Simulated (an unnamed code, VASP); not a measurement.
Two plane-wave programs on SiNi2

```xyz
6
Lattice="3.9108 0.0000 0.0000 -1.9554 3.3868 0.0000 0.0000 0.0000 4.9921" Properties=species:S:1:pos:R:3 pbc="T T T"
Si    0.0000    2.2579    3.7441
Si    1.9554    1.1289    1.2480
Ni    0.0000    0.0000    0.0000
Ni    0.0000    0.0000    2.4960
Ni    0.0000    2.2579    1.2480
Ni    1.9554    1.1289    3.7441
```

Alike in both runs: task relaxation of cell and atoms; functional PBE; dispersion D3(BJ); k mesh 12 × 12 × 8; occupations gaussian, width 0.1 eV; no spin polarisation.

|  | VASP | unnamed code |
| --- | --- | --- |
| version | VASP 6.6.1 | unnamed code |
| potentials or method | VASP PAW PBE potentials, release 64 (Si, Ni) | scalar-relativistic, plane waves, PAW |
| plane-wave cutoff (eV) | 600 | 420 |
| valence electrons in the cell | 48 | 80 |

```tsv
	VASP	unnamed code	unnamed code less VASP
gap on the k mesh at the Fermi level, each at its own relaxed structure (eV)	none	none	-
relaxed volume (Å³/atom)	10.62	10.63	+0.009
relaxed length of the cell vector where the two differ most in proportion (Å)	3.869	3.871	+0.0013
```

A gap of «none» marks a metal or a gap that the smearing closes. VASP's potentials hold 48 valence electrons a cell and the unnamed code's 80, so a difference there can come from the potentials and not from the codes.

Time and hardware:

- unnamed code: 162 s of wall time on 1 thread of an Intel Xeon at 2.7 GHz, started by `dft run input.yaml --threads 1 --pin off --max-ram 2560MiB --backend cpu --events-out ev --progress --plain --runs-dir out`.

Each run was timed once on a shared host, so it is rough. The unnamed code's time covers its whole relaxation, of 5 steps. The unnamed code was a development build. These times show the scale of the cost.
